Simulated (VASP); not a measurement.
# Si12HO24 (a cell with a defect) in VASP: notebook, part 3 of 3

VASP 6.6.1.

## 5. Single point, PBE

INCAR reads:

```
ALGO = Normal ; EDIFF = 1E-6
ENCUT = 520 ; GGA = PE
GGA_COMPAT = False ; ISIF = 2
ISMEAR = -1 ; LASPH = True
LCHARG = True ; LELF = True
LREAL = Auto ; LVHAR = True
LWAVE = False ; NBANDS = 120
NELECT = 194.0 ; NELM = 120
PREC = Accurate ; SIGMA = 0.01
```

KPOINTS reads:

```
k-points
0
Gamma
  1 1 1
```

POSCAR reads:

```
Si12HO24
1.0
   -2.5104095100      4.3481568300      5.5092742100
    5.0208190300      0.0000000000      5.5092742100
    5.0208190300      8.6963136500      0.0000000000
Si O H
12 24 1
Direct
    0.4038821017      0.9305112720      0.0347211811
    0.8907588246      0.4407946106      0.2923681269
   -0.0070558031      0.0068583179      0.2662841787
    0.4841357089      0.4942158479      0.0200562006
    0.0767474048      0.5851052932      0.4620922622
    0.5831089455      0.0694319996      0.2104805472
    0.4262644850      0.9120863973      0.5442183158
    0.8984328302      0.4412271175      0.7930098235
    0.0200277236      0.0282216446      0.7658730567
    0.4888772655      0.4851140073      0.5277277435
    0.0706306087      0.6038486164      0.9621673473
    0.6183336415      0.0338117888      0.7184283600
    0.0452113639      0.4944706135      0.3470480735
    0.5596367415      0.9757533440      0.0948776359
    0.0394687750      0.8223146141      0.4025819120
    0.5274919647      0.3084248593      0.1579906460
    0.1810685787      0.0063292455      0.1267323681
    0.6668417697      0.5164044714      0.3769905890
    0.2987894529      0.4954705228      0.4755399548
    0.8093870149      0.9938590428      0.2199213828
    0.4464872562      0.6924918109      0.0678514381
    0.9431353549      0.2058043709      0.3160630671
    0.4383818793     -0.0024585782      0.3688830655
    0.9131765626      0.5507409504      0.1192997555
    0.0253850257      0.5349029329      0.8434070139
    0.5925628885      0.9704010650      0.5788418900
    0.0509757377      0.8376946775      0.9049391287
    0.5380136216      0.2851962654      0.6439859028
    0.2107796044      0.0141218895      0.6285443975
    0.6682493204      0.4726824540      0.8790122414
    0.2898380564      0.4912737263      0.9818931353
    0.8351009108      1.0741888793      0.7034759229
    0.4409195083      0.6769055927      0.5899961794
    0.9975191780      0.2094434357      0.8298012771
    0.4205499105      0.0487928561      0.8664220654
    0.9184158769      0.5322841056      0.6184016525
    0.6946189468     -0.1810213489      0.7922483203
```

Potentials or basis: VASP PAW PBE potentials, release 64 (Si, O, H).

Started as:

```
$ cat potpaw_PBE.64/Si/POTCAR potpaw_PBE.64/O/POTCAR potpaw_PBE.64/H/POTCAR > POTCAR
$ mpirun -np 1 vasp_gam > vasp.out
```

OUTCAR:

```text
EDIFF = 1E-6
   ENCUT = 520
   GGA = PE
   ISIF = 2
   ISMEAR = -1
   LASPH = True
   LREAL = Auto
   NELECT = 194.0
   NELM = 120
   PREC = Accurate

 ion  position               nearest neighbor table
   1  0.404  0.931  0.035-  35 1.60  17 1.63  21 1.63  14 1.64  12 2.99   6 3.11
   2  0.891  0.441  0.292-  18 1.61  22 1.62  24 1.63  13 1.63  11 3.10   5 3.12  10 3.13
   3  0.993  0.007  0.266-  17 1.61  22 1.62  15 1.62  20 1.63   5 3.09
   4  0.484  0.494  0.020-  21 1.62  30 1.62  31 1.63  16 1.63   6 3.10  11 3.13
   5  0.077  0.585  0.462-  19 1.61  36 1.63  15 1.63  13 1.63   8 3.08   3 3.09   2 3.12
   6  0.583  0.069  0.210-  23 1.62  14 1.62  20 1.62  16 1.63   7 3.09   4 3.10   1 3.11
[... 393 lines left out ...]
  external PRESSURE =      40.7706513 kB  Pullay stress =       0.0000000 kB

 VOLUME and BASIS-vectors are now :
 -----------------------------------------------------------------------------
  energy-cutoff  :      520.00
  volume of cell :      481.10
      direct lattice vectors                 reciprocal lattice vectors
    -2.510409510  4.348156830  5.509274210    -0.099585346  0.057495626  0.090756056
     5.020819030  0.000000000  5.509274210     0.099585346 -0.057495626  0.090756056
     5.020819030  8.696313650  0.000000000     0.049792673  0.086243439 -0.045378028

 POSITION                                       TOTAL-FORCE (eV/Angst)
 -----------------------------------------------------------------------------------
      3.83235      2.05809      7.35154         0.018277      0.023534     -0.030653
      1.44491      6.41568      7.33589        -0.025570      0.006491      0.004896
     -1.12130      6.63317      5.50819        -0.001449     -0.002642     -0.005249
      1.36669      2.27951      5.39001        -0.005449      0.011401      0.012697
      5.06512      4.35221      3.64633        -0.025060     -0.010508      0.020715
     -0.05845      4.36585      3.59503        -0.004591      0.006722      0.008953
[... 29 lines left out ...]
      3.47179      9.37123      7.99230         0.000399      0.008301     -0.004413
      6.34590      9.90995      8.33882        -0.034210     -0.011525     -0.032497
 -----------------------------------------------------------------------------------
    total drift:                               -0.026766     -0.000380      0.001766

  FREE ENERGIE OF THE ION-ELECTRON SYSTEM (eV)
  ---------------------------------------------------
  free  energy   TOTEN  =      -281.7582149831 eV

  energy  without entropy=     -281.7582149831  energy(sigma->0) =     -281.75821498
```

It took 2.2 min on 1 thread of Intel Xeon (Emerald Rapids), shared host; peak memory 0.51 GiB.

What came out:

- Free energy: -281.7582 eV
- Largest force: 0.056 eV/Å

Forces on the atoms (eV/Å):
```
Si   0.018  0.024 -0.031
Si  -0.026  0.006  0.005
Si  -0.001 -0.003 -0.005
Si  -0.005  0.011  0.013
Si  -0.025 -0.011  0.021
Si  -0.005  0.007  0.009
Si   0.011 -0.035 -0.042
Si   0.019 -0.003  0.001
Si   0.018  0.036  0.036
Si  -0.005 -0.009 -0.008
Si   0.003  0.000 -0.003
Si   0.007 -0.027  0.037
O    0.022 -0.003 -0.011
O   -0.008 -0.008  0.005
O   -0.017 -0.027  0.001
O   -0.006  0.004 -0.011
O   -0.008  0.034  0.028
O    0.031  0.000 -0.016
O    0.034  0.011 -0.007
O    0.001  0.024  0.024
O    0.004 -0.029 -0.018
O    0.043 -0.020  0.006
O   -0.015  0.015 -0.010
O   -0.018  0.004  0.011
O    0.017 -0.017  0.003
O   -0.002  0.024  0.033
O   -0.013 -0.021  0.010
O   -0.027  0.020  0.003
O   -0.015  0.021  0.003
O    0.003  0.022  0.010
O    0.014 -0.006 -0.012
O    0.002 -0.002 -0.049
O   -0.015 -0.021 -0.001
O   -0.002  0.003 -0.006
O    0.000 -0.024  0.009
O    0.000  0.008 -0.004
H   -0.034 -0.012 -0.032
```

Levels at points of the mesh, in eV from the Fermi level:
```tsv
k point	band 93	band 94	band 95	band 96	band 97	band 98	band 99	band 100	band 101	band 102
(0.00, 0.00, 0.00)	-2.15	-2.00	-1.49	-1.43	-0.26	3.85	5.83	6.07	6.39	6.67
```

Caveat: the k points lie up to 0.92 Å⁻¹ apart, too coarse for converged energies, forces and pressures; the cell carries a net charge on a neutralising background, which shifts energy and pressure; the cell is charged against a uniform background, so pressure and absolute levels hang on convention.

## 6. Single point, PBE

INCAR reads:

```
SYSTEM = Si12HO24
PREC     = Accurate       ! precision mode
ENCUT    = 520            ! plane-wave cutoff, eV
EDIFF    = 1E-6           ! SCF threshold, eV
ISMEAR   = -1             ! smearing method
SIGMA    = 0.01           ! smearing width, eV
LREAL    = Auto         
LASPH    = .True.         ! aspherical terms in the spheres
NELM     = 120            ! most SCF steps
ALGO     = Normal         ! electronic algorithm
ISIF     = 2              ! what is computed and relaxed
LWAVE    = .False.        ! write WAVECAR
LCHARG   = .False.        ! write CHGCAR
GGA      = PE             ! functional
NBANDS   = 120            ! bands
NELECT   = 194.0        
GGA_COMPAT= .False.
```

KPOINTS reads:

```
regular mesh
0
Gamma
  1 1 1
  0 0 0
```

POSCAR reads:

```
Si12HO24
1.0
   -2.5104095100      4.3481568300      5.5092742100
    5.0208190300      0.0000000000      5.5092742100
    5.0208190300      8.6963136500      0.0000000000
Si O H
12 24 1
Direct
    0.4529719666      0.8902742040      0.0301579002
    0.9119785094      0.4227004770      0.2814698946
    0.0261668120     -0.0074662916      0.2506787369
    0.4870605053      0.4873364378      0.0063432481
    0.0943875876      0.5728689964      0.4508919719
    0.6037635107      0.0659391424      0.2121859304
    0.4178072253      0.9277704090      0.5449548872
    0.8941388532      0.4330128078      0.7824402860
    0.0077119371      0.0016576777      0.7653997629
    0.5037418659      0.4980928351      0.5058823100
    0.0901671265      0.5734912213      0.9495346418
    0.5965129315      0.0750566780      0.7145888841
    0.0612771738      0.4794951265      0.3389222490
    0.5437781876      0.9399570705      0.1416092339
    0.0679960813      0.8076562591      0.3919569919
    0.5722468536      0.2967589858      0.1251892832
    0.2093281245     -0.0019286181      0.1122784064
    0.6846565900      0.5086480772      0.3597058158
    0.3143883813      0.4744376654      0.4730897063
    0.8311883220      0.9781100601      0.2183268569
    0.3908916369      0.6723717834      0.0766518540
    0.9602180033      0.1872891347      0.3136735820
    0.4617106186      0.0553537000      0.3774546745
    0.9372239485      0.5249357777      0.1082876200
    0.0405782580      0.5015898318      0.8332497809
    0.5674421897      0.9503428581      0.6204022065
    0.0737178911      0.8089679882      0.8909240062
    0.5700170718      0.3086184187      0.6316302272
    0.1917391464      0.0186649952      0.6211075930
    0.6651254920      0.5134876176      0.8564009925
    0.3108712894      0.4548626896      0.9608061187
    0.8260817346      0.9916275160      0.7168495344
    0.4473056263      0.6963931860      0.5596351320
    0.9455008798      0.1946989372      0.8261878485
    0.4341299971      0.0604066446      0.8694070733
    0.9321760421      0.5202640587      0.6060102812
    0.6621272929     -0.2072759480      0.9573652375
```

Potentials or basis: VASP PAW PBE potentials, release 64 (Si, O, H).

Started as:

```
$ cat potpaw_PBE.64/Si/POTCAR potpaw_PBE.64/O/POTCAR potpaw_PBE.64/H/POTCAR > POTCAR
$ mpirun -np 1 vasp_gam > vasp.out
```

It took 2.7 min on 1 thread of Intel Xeon 8481C, shared host; peak memory 0.51 GiB.

Results (log left out):

```
Free energy   : -281.7755 eV
Largest force : 0.056 eV/Å
```

Forces on the atoms (eV/Å):
```
Si   0.026  0.015  0.006
Si   0.020 -0.005  0.002
Si   0.036  0.034 -0.010
Si  -0.032 -0.010 -0.027
Si  -0.018  0.016 -0.017
Si   0.005  0.012  0.004
Si   0.006  0.007 -0.023
Si   0.001 -0.013 -0.001
Si   0.005  0.010  0.010
Si   0.008  0.000  0.006
Si  -0.007 -0.012 -0.002
Si  -0.030 -0.020  0.033
O    0.000 -0.004 -0.012
O   -0.016 -0.026 -0.012
O    0.002 -0.026  0.009
O   -0.004 -0.017  0.001
O   -0.050 -0.003  0.025
O   -0.002  0.024 -0.008
O    0.014  0.000  0.007
O    0.019 -0.007 -0.003
O    0.018  0.010 -0.004
O   -0.012 -0.015 -0.005
O   -0.023 -0.009  0.017
O   -0.010  0.008  0.001
O    0.009 -0.004  0.000
O    0.013 -0.001 -0.004
O    0.000 -0.016 -0.006
O   -0.008  0.007 -0.016
O   -0.003  0.012 -0.003
O    0.014  0.020 -0.015
O   -0.001  0.027  0.028
O    0.009  0.008  0.005
O    0.000 -0.020  0.014
O   -0.011 -0.013 -0.004
O    0.026  0.010 -0.012
O   -0.012  0.005  0.012
H    0.008 -0.005  0.005
```

Levels at points of the mesh, in eV from the Fermi level:
| k point | band 95 | band 96 | band 97 | band 98 | band 99 | band 100 |
| --- | --- | --- | --- | --- | --- | --- |
| (0.00, 0.00, 0.00) | -1.84 | -1.57 | -0.32 | 3.68 | 5.69 | 5.82 |

Caveat: the k points lie up to 0.92 Å⁻¹ apart, too coarse for converged energies, forces and pressures; the cell carries a net charge on a neutralising background, which shifts energy and pressure; the cell is charged against a uniform background, so pressure and absolute levels hang on convention.
